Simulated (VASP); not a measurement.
Wanted: the native input for a VASP 6.6.1 run.

```yaml
Task: single point
Functional: PBEsol
Potentials_or_basis: VASP PAW PBE potentials, release 64 (Al, Ni)
Cutoff: 600 eV
k_mesh: 14 × 14 × 14
Occupations: gaussian, width 0.1 eV
Spin: no spin polarisation
Dipole_correction: no
Further_INCAR_settings: ALGO = Normal; EDIFF = 1e-06; NBANDS = 14
```

The structure of AlNi lies in POSCAR:

```
AlNi
1.0
    2.8620207203      0.0000000000      0.0000000000
    0.0000000000      2.8620207203      0.0000000000
    0.0000000000      0.0000000000      2.8620207203
Al Ni
1 1
Direct
    0.5000000000      0.5000000000      0.5000000000
    0.0000000000      0.0000000000      0.0000000000
```

The input as run:

INCAR

```
SYSTEM = AlNi
PREC     = Accurate       ! precision mode
ENCUT    = 600            ! plane-wave cutoff, eV
EDIFF    = 1E-6           ! SCF threshold, eV
ISMEAR   = 0              ! smearing method
SIGMA    = 0.1            ! smearing width, eV
LREAL    = .False.        ! projectors in reciprocal space
LASPH    = .True.         ! aspherical terms in the spheres
NELM     = 120            ! most SCF steps
ALGO     = Normal         ! electronic algorithm
ISIF     = 2              ! what is computed and relaxed
LWAVE    = .False.        ! write WAVECAR
LCHARG   = .False.        ! write CHGCAR
GGA      = PS             ! functional
NBANDS   = 14             ! bands
GGA_COMPAT= .False.
```

KPOINTS

```
Automatic mesh
0
Gamma
  14 14 14
  0 0 0
```

Potentials or basis: VASP PAW PBE potentials, release 64 (Al, Ni).

Launch:

```bash
$ cat potpaw_PBE.64/Al/POTCAR potpaw_PBE.64/Ni/POTCAR > POTCAR
$ mpirun -np 1 vasp_std > vasp.out
```

Results of the run:

```
Pressure               : 0.2 GPa
Band gap on the k mesh : zero (an odd number of electrons rules out a gap without spin polarisation)
```

Caveat: the PAW data sets were made with another functional, which shifts forces and pressure a little.

Wall time 26 s on 1 thread of Intel(R) Xeon(R) Processor (Emerald Rapids), with other jobs on the host, peak memory 0.18 GiB.
